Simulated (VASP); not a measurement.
# Be2CdSe3 (Cmmm) in VASP: single point with PBE

Aim: the single point of Be2CdSe3 with PBE.

All numbers are computed with VASP 6.6.1; they aren't measurements. Logs are shortened: lines on timing, memory, paths and dates and some standing lists are left out, and cuts for length are marked.

## (1) The cell of the first run

The structure is orthorhombic, space group Cmmm (No. 65). Conventional cell: a = 5.033 Å, b = 6.830 Å, c = 9.533 Å, α = 90.00°, β = 90.00°, γ = 90.00°. Be (site symmetry mmm) has 2 Se at 1.99 Å and 2 Be at 2.52 Å within 2.6 Å. Be (site symmetry mmm) has 4 Be at 2.52 to 3.42 Å and 4 Se at 3.21 Å within 3.5 Å. Cd (site symmetry mmm) has 4 Se at 2.52 to 3.42 Å within 3.5 Å. Within 2.6 Å of Se (site symmetry mm2) lie 1 Be at 1.99 Å. Se (site symmetry mmm) has 4 Cd at 2.52 to 3.42 Å and 2 Se at 2.77 Å within 3.5 Å.

The cell was generated, and may not be a known phase.

## (2) Single point, PBE

INCAR reads:

```
SYSTEM = Be2CdSe3
PREC     = Accurate       ! precision mode
ENCUT    = 600            ! plane-wave cutoff, eV
EDIFF    = 1E-6           ! SCF threshold, eV
ISMEAR   = 0              ! smearing method
SIGMA    = 0.15           ! smearing width, eV
LREAL    = .FALSE.        ! projectors in reciprocal space
LASPH    = .TRUE.         ! aspherical terms in the spheres
NELM     = 120            ! most SCF steps
ALGO     = Normal         ! electronic algorithm
ISIF     = 2              ! what is computed and relaxed
LWAVE    = .FALSE.        ! write WAVECAR
LCHARG   = .FALSE.        ! write CHGCAR
GGA      = PE             ! functional
NBANDS   = 26             ! bands
GGA_COMPAT= .FALSE.
```

KPOINTS reads:

```
regular mesh
0
G
  3 3 2
  0 0 0
```

POSCAR reads:

```
Be2CdSe3
1.0
    2.5162652841     -3.4151837503      0.0000000000
    2.5162652841      3.4151837503      0.0000000000
    0.0000000000      0.0000000000      9.5327699482
Be Cd Se
2 1 3
Direct
    0.0000000000      0.0000000000      0.5000000000
    0.5000000000      0.5000000000      0.5000000000
    0.5000000000      0.5000000000      0.0000000000
    0.0000000000      0.0000000000      0.7089705016
    0.0000000000      0.0000000000      0.2910294984
    0.0000000000      0.0000000000      0.0000000000
```

Potentials or basis: VASP PAW PBE potentials, release 64 (Be, Cd, Se).

Launch:

```bash
$ cat potpaw_PBE.64/Be/POTCAR potpaw_PBE.64/Cd/POTCAR potpaw_PBE.64/Se/POTCAR > POTCAR
$ mpirun -np 1 vasp_std > vasp.out
```

OUTCAR:

```text
SYSTEM = Be2CdSe3
   PREC = Accurate
   ENCUT = 600
   EDIFF = 1E-6
   ISMEAR = 0
   LREAL = .FALSE.
   LASPH = .TRUE.
   NELM = 120
   ISIF = 2
   GGA = PE

 ion  position               nearest neighbor table
   1  0.000  0.000  0.500-   4 1.99   5 1.99
   2  0.500  0.500  0.500-
   3  0.500  0.500  0.000-   6 2.52   6 2.52
   4  0.000  0.000  0.709-   1 1.99   6 2.77
   5  0.000  0.000  0.291-   1 1.99   6 2.77
   6  0.000  0.000  0.000-   3 2.52   3 2.52   5 2.77   4 2.77

  LATTYP: Found a base centered orthorhombic cell.
 ALAT       =     5.0325305682
 B/A-ratio  =     1.3572431221
 C/A-ratio  =     1.8942299146

  Lattice vectors:

 A1 = (   2.5162652841,  -3.4151837503,   0.0000000000)
 A2 = (   2.5162652841,   3.4151837503,   0.0000000000)
 A3 = (   0.0000000000,   0.0000000000,   9.5327699482)

Analysis of symmetry for initial positions (statically):
=====================================================================
 Subroutine PRICEL returns:
 Original cell was already a primitive cell.

 Routine SETGRP: Setting up the symmetry group for a
 base centered orthorhombic supercell.

 Subroutine GETGRP returns: Found  8 space group operations
 (whereof  8 operations were pure point group operations)
 out of a pool of  8 trial point group operations.

The static configuration has the point symmetry D_2h.

Analysis of symmetry for dynamics (positions and initial velocities):
=====================================================================
 Subroutine PRICEL returns:
 Original cell was already a primitive cell.

 Routine SETGRP: Setting up the symmetry group for a
 base centered orthorhombic supercell.

 Subroutine GETGRP returns: Found  8 space group operations
 (whereof  8 operations were pure point group operations)
 out of a pool of  8 trial point group operations.

The dynamic configuration has the point symmetry D_2h.

 Subroutine INISYM returns: Found  8 space group operations
 (whereof  8 operations are pure point group operations),
 and found     1 'primitive' translations

----------------------------------------------------------------------------------------

                                     Primitive cell

  volume of cell :     163.8399

  direct lattice vectors                    reciprocal lattice vectors
     2.516265284 -3.415183750  0.000000000     0.198707188 -0.146405007  0.000000000
     2.516265284  3.415183750  0.000000000     0.198707188  0.146405007  0.000000000
     0.000000000  0.000000000  9.532769948     0.000000000  0.000000000  0.104901304

  length of vectors
     4.242059762  4.242059762  9.532769948     0.246817691  0.246817691  0.104901304

  position of ions in fractional coordinates (direct lattice)
     0.000000000  0.000000000  0.500000000
     0.500000000  0.500000000  0.500000000
     0.500000000  0.500000000  0.000000000
     0.000000000  0.000000000  0.708970502
     0.000000000  0.000000000  0.291029498
     0.000000000  0.000000000  0.000000000

  ion indices of the primitive-cell ions
   primitive index   ion index
                 1           1
                 2           2
                 3           3
                 4           4
                 5           5
                 6           6

----------------------------------------------------------------------------------------

 KPOINTS: regular mesh

Automatic generation of k-mesh.
 Grid dimensions read from file:
 generate k-points for:    3    3    2

 Generating k-lattice:

  Cartesian coordinates                     Fractional coordinates (reciprocal lattice)
     0.066235729 -0.048801669  0.000000000     0.333333333  0.000000000  0.000000000
     0.066235729  0.048801669  0.000000000     0.000000000  0.333333333  0.000000000
     0.000000000  0.000000000  0.052450652     0.000000000  0.000000000  0.500000000

  Length of vectors
     0.082272564  0.082272564  0.052450652

  Shift w.r.t. Gamma in fractional coordinates (k-lattice)
     0.000000000  0.000000000  0.000000000

 Subroutine IBZKPT returns following result:
 ===========================================

 Found      8 irreducible k-points:

 Following reciprocal coordinates:
            Coordinates               Weight
  0.000000  0.000000  0.000000      1.000000
  0.333333  0.000000  0.000000      4.000000
  0.333333  0.333333  0.000000      2.000000
 -0.333333  0.333333  0.000000      2.000000
  0.000000  0.000000  0.500000      1.000000
  0.333333  0.000000  0.500000      4.000000
  0.333333  0.333333  0.500000      2.000000
 -0.333333  0.333333  0.500000      2.000000
   k-points           NKPTS =      8   k-points in BZ     NKDIM =      8   number of bands    NBANDS=     26
   number of dos      NEDOS =    301   number of ions     NIONS =      6
   total plane-waves  NPLWV = 103680
   dimension x,y,z NGX =    36 NGY =   36 NGZ =   80
   dimension x,y,z NGXF=    72 NGYF=   72 NGZF=  160
   ions per type =               2   1   3
   NGX,Y,Z   is equivalent  to a cutoff of  14.11, 14.11, 13.95 a.u.
   NGXF,Y,Z  is equivalent  to a cutoff of  28.22, 28.22, 27.90 a.u.
 SYSTEM =  Be2CdSe3
   PREC   = accura    normal or accurate (medium, high low for compatibility)
   ISTART =      0    job   : 0-new  1-cont  2-samecut
   ICHARG =      2    charge: 1-file 2-atom 10-const
   ISPIN  =      1    spin polarized calculation?
   LNONCOLLINEAR =      F non collinear calculations
   LSORBIT =      F    spin-orbit coupling
   LASPH  =      T    aspherical Exc in radial PAW
   ENCUT  =  600.0 eV  44.10 Ry    6.64 a.u.   8.47  8.47 19.04*2*pi/ulx,y,z
   NELM   =    120;   NELMIN=  2; NELMDL= -5     # of ELM steps
   EDIFF  = 0.1E-05   stopping-criterion for ELM
   LREAL  =      F    real-space projection
   EDIFFG = 0.1E-04   stopping-criterion for IOM
   NSW    =      0    number of steps for IOM
   IBRION =     -1    ionic relax: 0-MD 1-quasi-New 2-CG
   NFREE  =      0    steps in history (QN), initial steepest desc. (CG)
   ISIF   =      2    stress and relaxation
   ISYM   =      2    0-nonsym 1-usesym 2-fastsym
   POTIM  = 0.5000    time-step for ionic-motion
   TEBEG  =    0.0;   TEEND  =   0.0 temperature during run
   PSTRESS=    0.0 pullay stress
   NELECT =      34.0000    total number of electrons
   NUPDOWN=      -1.0000    fix difference up-down
   EMIN   =  10.00;   EMAX   =-10.00  energy-range for DOS
   EFERMI =   0.00;   METHOD = LEGACY
   ISMEAR =     0;   SIGMA  =   0.15  broadening in eV -4-tet -1-fermi 0-gaus
   EFERMI_NEDOS =   21; number of points for ismear=-14 and -15
   IALGO  =     38    algorithm
   IMIX   =      4    mixing-type and parameters
     AMIX     =   0.40;   BMIX     =  1.00
     AMIX_MAG =   1.60;   BMIX_MAG =  1.00
  volume/ion in A,a.u.               =      27.31       184.27
  Fermi-wavevector in a.u.,A,eV,Ry     =   0.969232  1.831584 12.781469  0.939411
  Thomas-Fermi vector in A             =   2.099268
   LORBIT       =      0    0 simple, 1 ext, 2 COOP (PROOUT), +10 PAW based schemes
   GGA     = PE    functional components
   LHFCALC =     F    Hartree Fock is set to
   AEXX    =    0.0000 exact exchange contribution
   IVDW    =     0    specifies the selected vdW correction
   LEPSILON=     F    determine dielectric tensor
   LRPA    =     F    only Hartree local field effects (RPA)
 non-spin polarized calculation
 Gauss-broadening in eV      SIGMA  =   0.15
  energy-cutoff  :      600.00
  volume of cell :      163.84
 maximum number of plane-waves:      5493
 NGX is ok and might be reduce to    36

 number of electron      33.9999999 magnetization

 Free energy of the ion-electron system (eV)
  ---------------------------------------------------
  ext. energy  EPLUGINS =         0.00000000
  ---------------------------------------------------
  free energy    TOTEN  =       -15.50347092 eV

  energy without entropy =      -15.47585262  energy(sigma->0) =      -15.48966177

 E-fermi :   1.2812     XC(G=0):  -8.1791

 val. band max:        1.1424654938   @ k =   0.0000   0.0000   0.5000
 cond. band min:       1.2820498102   @ k =   0.3333   0.3333   0.5000
 fundamental gap:      0.1395843164
 Fermi energy:         1.2811896463

 k-point     1 :       0.0000    0.0000    0.0000
  band No.  band energies     occupation
      1     -12.7971      2.00000
      2     -11.4010      2.00000
      3     -11.0666      2.00000
      4      -7.2967      2.00000
      5      -7.2768      2.00000
      6      -7.1498      2.00000
[... 18 lines left out ...]
     25       6.9309      0.00000
     26       6.9609      0.00000

 k-point     2 :       0.3333    0.0000    0.0000
  band No.  band energies     occupation
      1     -12.4859      2.00000
      2     -11.3041      2.00000
      3     -10.8575      2.00000
      4      -7.7416      2.00000
      5      -7.3382      2.00000
      6      -7.3207      2.00000
[... 18 lines left out ...]
     25       5.6716      0.00000
     26       7.2797      0.00000

 k-point     3 :       0.3333    0.3333    0.0000
  band No.  band energies     occupation
      1     -12.3877      2.00000
      2     -11.2221      2.00000
      3     -10.7632      2.00000
      4      -7.7220      2.00000
      5      -7.3432      2.00000
      6      -7.2482      2.00000
[... 18 lines left out ...]
     25       6.5902      0.00000
     26       7.4634      0.00000

 k-point     4 :      -0.3333    0.3333    0.0000
  band No.  band energies     occupation
      1     -12.6156      2.00000
      2     -11.2402      2.00000
      3     -10.8844      2.00000
      4      -7.2937      2.00000
      5      -7.1928      2.00000
      6      -7.1248      2.00000
[... 18 lines left out ...]
     25       6.8104      0.00000
     26       7.7617      0.00000

 k-point     5 :       0.0000    0.0000    0.5000
  band No.  band energies     occupation
      1     -12.7868      2.00000
      2     -11.5135      2.00000
      3     -10.9462      2.00000
      4      -7.2967      2.00000
      5      -7.2768      2.00000
      6      -7.1498      2.00000
[... 18 lines left out ...]
     25       7.2253      0.00000
     26       7.4474      0.00000

 k-point     6 :       0.3333    0.0000    0.5000
  band No.  band energies     occupation
      1     -12.4737      2.00000
      2     -11.3952      2.00000
      3     -10.7616      2.00000
      4      -7.7395      2.00000
      5      -7.3442      2.00000
      6      -7.3206      2.00000
[... 18 lines left out ...]
     25       5.7498      0.00000
     26       8.1454      0.00000

 k-point     7 :       0.3333    0.3333    0.5000
  band No.  band energies     occupation
      1     -12.3779      2.00000
      2     -11.2959      2.00000
      3     -10.6857      2.00000
      4      -7.7202      2.00000
      5      -7.3474      2.00000
      6      -7.2482      2.00000
[... 18 lines left out ...]
     25       6.7630      0.00000
     26       7.7557      0.00000

 k-point     8 :      -0.3333    0.3333    0.5000
  band No.  band energies     occupation
      1     -12.6086      2.00000
      2     -11.3194      2.00000
      3     -10.7996      2.00000
      4      -7.2938      2.00000
      5      -7.1928      2.00000
      6      -7.1245      2.00000
[... 18 lines left out ...]
     25       6.6338      0.00000
     26       8.9100      0.00000

------------------------ aborting loop because EDIFF is reached ----------------------------------------

  FORCE on cell =-STRESS in cart. coord.  units (eV):
  Direction    XX          YY          ZZ          XY          YZ          ZX
  --------------------------------------------------------------------------------------
  -------------------------------------------------------------------------------------
  Total        0.2749867      0.1633462      0.1675999      0.0000000      0.0000000      0.0000000
  in kB        2.6890733      1.5973498      1.6389461      0.0000000      0.0000000      0.0000000
  external PRESSURE =       1.9751231 kB  Pullay stress =       0.0000000 kB

 VOLUME and BASIS-vectors are now :
 -----------------------------------------------------------------------------
  energy-cutoff  :      600.00
  volume of cell :      163.84
      direct lattice vectors                 reciprocal lattice vectors
     2.516265284 -3.415183750  0.000000000     0.198707188 -0.146405007  0.000000000
     2.516265284  3.415183750  0.000000000     0.198707188  0.146405007  0.000000000
     0.000000000  0.000000000  9.532769948     0.000000000  0.000000000  0.104901304

 POSITION                                       TOTAL-FORCE (eV/Angst)
 -----------------------------------------------------------------------------------
      0.00000      0.00000      4.76638        -0.000000      0.000000      0.000000
      2.51627      0.00000      4.76638        -0.000000     -0.000000      0.000000
      2.51627      0.00000      0.00000         0.000000      0.000000      0.000000
      0.00000      0.00000      6.75845         0.000000      0.000000     -0.009740
      0.00000      0.00000      2.77432        -0.000000      0.000000      0.009740
      0.00000      0.00000      0.00000        -0.000000      0.000000      0.000000
 -----------------------------------------------------------------------------------
    total drift:                                0.000000      0.000000     -0.000000

  FREE ENERGIE OF THE ION-ELECTRON SYSTEM (eV)
  ---------------------------------------------------
  free  energy   TOTEN  =       -15.5034709159 eV

  energy  without entropy=      -15.4758526198  energy(sigma->0) =      -15.48966177
```

Wall time 50 s (1 thread of Intel Xeon 8481C, shared host); peak memory 0.32 GiB.

Results:

| Property | Result |
| --- | --- |
| Free energy | -15.5035 eV |
| Pressure | 0.2 GPa |
| Largest force | 0.010 eV/Å |
| Band gap on the k mesh | zero (bands 17 and 18 overlap by 0.78 eV) |

Forces in eV/Å, atoms in the order of the input:
```
Be   0.000  0.000  0.000
Be   0.000  0.000  0.000
Cd   0.000  0.000  0.000
Se   0.000  0.000 -0.010
Se   0.000  0.000  0.010
Se   0.000  0.000  0.000
```

Stress tensor (GPa, compression positive):
```
0.27 0.00 0.00
0.00 0.16 0.00
0.00 0.00 0.16
```

Caveat: the k points lie up to 0.52 Å⁻¹ apart, too coarse for converged energies and pressures of a metal; semilocal functionals underestimate gaps, and a narrow one can read as zero.

The gap in the log of VASP goes by the Fermi energy; the results here count the filled bands.